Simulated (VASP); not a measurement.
# MoS2 (P6_3/mmc) in VASP: further runs, part 2 of 2

VASP 6.6.1.

## 3. Single point, PBE+D3(BJ) (strain +0.000 along x and y, +0.015 along z)

The input, INCAR:

```
  PREC = Accurate
  ENCUT = 520
  EDIFF = 1E-6
  ISMEAR = 0
  SIGMA = 0.05
  LREAL = False
  LASPH = True
  NELM = 100
  ALGO = Normal
  ISIF = 2
  LWAVE = False
  LCHARG = False
  GGA = PE
  IVDW = 12
  NBANDS = 35
```

The input, KPOINTS:

```
Automatic mesh
0
Gamma
  12 12 4
```

The input, POSCAR:

```
MoS2
1.0
    3.1493511224      0.0000000000      0.0000000000
   -1.5746755612      2.7274180774      0.0000000000
    0.0000000000      0.0000000000     12.2721151994
Mo S
2 4
Direct
    0.3333333333      0.6666666667      0.2500000000
    0.6666666667      0.3333333333      0.7500000000
    0.3333333333      0.6666666667      0.6204905687
    0.6666666667      0.3333333333      0.1204905687
    0.3333333333      0.6666666667      0.8795094313
    0.6666666667      0.3333333333      0.3795094313
```

Potentials or basis: VASP PAW PBE potentials, release 64 (Mo_sv, S).

Started as:

```
$ cat potpaw_PBE.64/Mo_sv/POTCAR potpaw_PBE.64/S/POTCAR > POTCAR
$ mpirun -np 1 vasp_std > vasp.out
```

OUTCAR:

```text
PREC = Accurate
   ENCUT = 520
   EDIFF = 1E-6
   ISMEAR = 0
   LREAL = False
   LASPH = True
   NELM = 100
   ISIF = 2
   GGA = PE
   IVDW = 12
 IVDW          = 12

 ion  position               nearest neighbor table
   1  0.333  0.667  0.250-   4 2.41   6 2.41   4 2.41   6 2.41   4 2.41   6 2.41
   2  0.667  0.333  0.750-   3 2.41   5 2.41   3 2.41   5 2.41   3 2.41   5 2.41
   3  0.333  0.667  0.620-   2 2.41   2 2.41   2 2.41
   4  0.667  0.333  0.120-   1 2.41   1 2.41   1 2.41
   5  0.333  0.667  0.880-   2 2.41   2 2.41   2 2.41
   6  0.667  0.333  0.380-   1 2.41   1 2.41   1 2.41

  LATTYP: Found a hexagonal cell.
 ALAT       =     3.1493511224
 C/A-ratio  =     3.8967122821

  Lattice vectors:

 A1 = (   3.1493511224,   0.0000000000,   0.0000000000)
 A2 = (  -1.5746755612,   2.7274180774,   0.0000000000)
 A3 = (   0.0000000000,   0.0000000000,  12.2721151994)

Analysis of symmetry for initial positions (statically):
=====================================================================
 Subroutine PRICEL returns:
 Original cell was already a primitive cell.

 Routine SETGRP: Setting up the symmetry group for a
 hexagonal supercell.

 Subroutine GETGRP returns: Found 24 space group operations
 (whereof 12 operations were pure point group operations)
 out of a pool of 24 trial point group operations.

The static configuration has the point symmetry D_3d.
 The point group associated with its full space group is D_6h.

Analysis of symmetry for dynamics (positions and initial velocities):
=====================================================================
 Subroutine PRICEL returns:
 Original cell was already a primitive cell.

 Routine SETGRP: Setting up the symmetry group for a
 hexagonal supercell.

 Subroutine GETGRP returns: Found 24 space group operations
 (whereof 12 operations were pure point group operations)
 out of a pool of 24 trial point group operations.

[... 131 lines left out ...]
  Fermi-wavevector in a.u.,A,eV,Ry     =   1.293536  2.444429 22.765751  1.673236
  Thomas-Fermi vector in A             =   2.425175
   LORBIT       =      0    0 simple, 1 ext, 2 COOP (PROOUT), +10 PAW based schemes
   GGA     = PE    functional components
   LHFCALC =     F    Hartree Fock is set to
   AEXX    =    0.0000 exact exchange contribution
   IVDW    =    12    specifies the selected vdW correction
   LEPSILON=     F    determine dielectric tensor
   LRPA    =     F    only Hartree local field effects (RPA)
 non-spin polarized calculation
 Gauss-broadening in eV      SIGMA  =   0.05
  energy-cutoff  :      520.00
  volume of cell :      105.41
 maximum number of plane-waves:      2860
 NGX is ok and might be reduce to    24

 number of electron      51.9999997 magnetization

 Free energy of the ion-electron system (eV)
  ---------------------------------------------------
  ext. energy  EPLUGINS =         0.00000000
  ---------------------------------------------------
  free energy    TOTEN  =       -43.56251989 eV

  energy without entropy =      -43.56251989  energy(sigma->0) =      -43.56251989

 E-fermi :   7.9570     XC(G=0): -10.9385

 val. band max:        7.6279795696   @ k =   0.0000   0.0000   0.0000
 cond. band min:       8.4930575761   @ k =   0.1667   0.1667   0.0000
 fundamental gap:      0.8650780065
 Fermi energy:         7.9569855048

 k-point     1 :       0.0000    0.0000    0.0000
  band No.  band energies     occupation
      1     -53.7955      2.00000
      2     -53.7955      2.00000
      3     -27.9517      2.00000
      4     -27.9516      2.00000
      5     -27.7056      2.00000
      6     -27.7056      2.00000
[... 901 lines left out ...]
     34      11.2487      0.00000
     35      14.2854      0.00000

 [... further k-points ...]

------------------------ aborting loop because EDIFF is reached ----------------------------------------

 Edisp (eV)   -2.58488

 E8    (eV) :    -1.0424

  FORCE on cell =-STRESS in cart. coord.  units (eV):
  Direction    XX          YY          ZZ          XY          YZ          ZX
  --------------------------------------------------------------------------------------
  -------------------------------------------------------------------------------------
  Total      -1.00468    -1.00468    -3.05028    -0.00000    -0.00000     0.00000
  in kB     -15.27017   -15.27017   -46.36161    -0.00000    -0.00000     0.00000
  external pressure =      -25.63 kB  Pullay stress =        0.00 kB

 VOLUME and BASIS-vectors are now :
 -----------------------------------------------------------------------------
  energy-cutoff  :      520.00
  volume of cell :      105.41
      direct lattice vectors                 reciprocal lattice vectors
     3.149351122  0.000000000  0.000000000     0.317525726  0.183323563  0.000000000
    -1.574675561  2.727418077  0.000000000     0.000000000  0.366647126  0.000000000
     0.000000000  0.000000000 12.272115199     0.000000000  0.000000000  0.081485545

 POSITION                                       TOTAL-FORCE (eV/Angst)
 -----------------------------------------------------------------------------------
     -0.00000      1.81828      3.06803         0.000000     -0.000000      0.000000
      1.57468      0.90914      9.20409        -0.000000      0.000000      0.000000
     -0.00000      1.81828      7.61473         0.000000     -0.000000      0.421893
      1.57468      0.90914      1.47867        -0.000000      0.000000      0.421893
     -0.00000      1.81828     10.79344         0.000000     -0.000000     -0.421893
      1.57468      0.90914      4.65738        -0.000000      0.000000     -0.421893
 -----------------------------------------------------------------------------------
    total drift:                               -0.000000      0.000000     -0.000000

  FREE ENERGIE OF THE ION-ELECTRON SYSTEM (eV)
  ---------------------------------------------------
  free  energy   TOTEN  =       -46.1473974438 eV

  energy  without entropy=      -46.1473974438  energy(sigma->0) =      -46.14739744
```

It took 3.3 min on 1 thread of Intel Xeon Platinum 8259CL at 2.50GHz (Skylake/Cascade Lake), shared host; peak memory 0.33 GiB.

Results:

```
Free energy                : -46.1474 eV
Pressure                   : -2.6 GPa
Largest force              : 0.422 eV/Å
Band gap on the k mesh     : 0.87 eV (least direct gap 1.74 eV)
Dispersion energy per atom : -0.431 eV
```

Forces in eV/Å, atoms in the order of the input:
```
Mo   0.000  0.000  0.000
Mo   0.000  0.000  0.000
S    0.000  0.000  0.422
S    0.000  0.000  0.422
S    0.000  0.000 -0.422
S    0.000  0.000 -0.422
```

Caveat: the cell differs from its parent crystal (strain +0.000 along x and y, +0.015 along z). A k mesh can miss the band edges.
